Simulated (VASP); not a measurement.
Input of a VASP 6.6.1 run:

File INCAR:

```
SYSTEM = CoGe3
  ALGO = Normal
  EDIFF = 1E-7
  ENCUT = 520
  GGA = PE
  ISIF = 2
  ISMEAR = 0
  ISPIN = 2
  KPAR = 4
  LASPH = .True.
  LCHARG = .False.
  LMAXMIX = 4
  LORBIT = 11
  LREAL = .False.
  LWAVE = .False.
  MAGMOM = 0 0 0 0 0 0 2 -2
  NBANDS = 65
  NELM = 150
  PREC = Accurate
  SIGMA = 0.1
```

File KPOINTS:

```
k-points
0
Gamma
  10 10 5
  0 0 0
```

POSCAR

```
CoGe3
1.0
    3.9252086999      0.0000000000      0.0000000000
    0.0000000000      3.9252086999      0.0000000000
    0.0000000000      0.0000000000      8.4084058949
Ge Co
6 2
Direct
    0.0000000000      0.5000000000      0.2500000000
    0.5000000000      1.0000000000      0.2500000000
    0.5000000000      0.5000000000      0.0000000000
    0.0000000000      0.5000000000      0.7500000000
    0.5000000000      1.0000000000      0.7500000000
    0.5000000000      0.5000000000      0.5000000000
    1.0000000000      1.0000000000      1.0000000000
    1.0000000000      1.0000000000      0.5000000000
```

Potentials or basis: VASP PAW PBE potentials, release 64 (Ge_d, Co).

Launch:

```bash
$ cat potpaw_PBE.64/Ge_d/POTCAR potpaw_PBE.64/Co/POTCAR > POTCAR
$ mpirun -np 4 vasp_std > vasp.out
```

(1) Estimate the net moment.

(2) What does it give for the pressure?

(3) What does it give for the band gap on the k mesh?

(4) Predict the site moments.

Answers

(1) 0.00 μB per cell.

(2) 0.0 GPa.

(3) zero (filled and empty bands overlap).

(4) Ge +0.00, -0.01, +0.01 (each value once); Co +1.22, -1.22 μB.

Caveat: the antiferromagnetic order is the one typed at the start, and another may lie lower.

Run time: the PBE single point behind this (8 atoms in its input) took 6.5 min on 4 MPI ranks of Intel Xeon Platinum 8488C (Sapphire Rapids). The host was shared with other jobs.
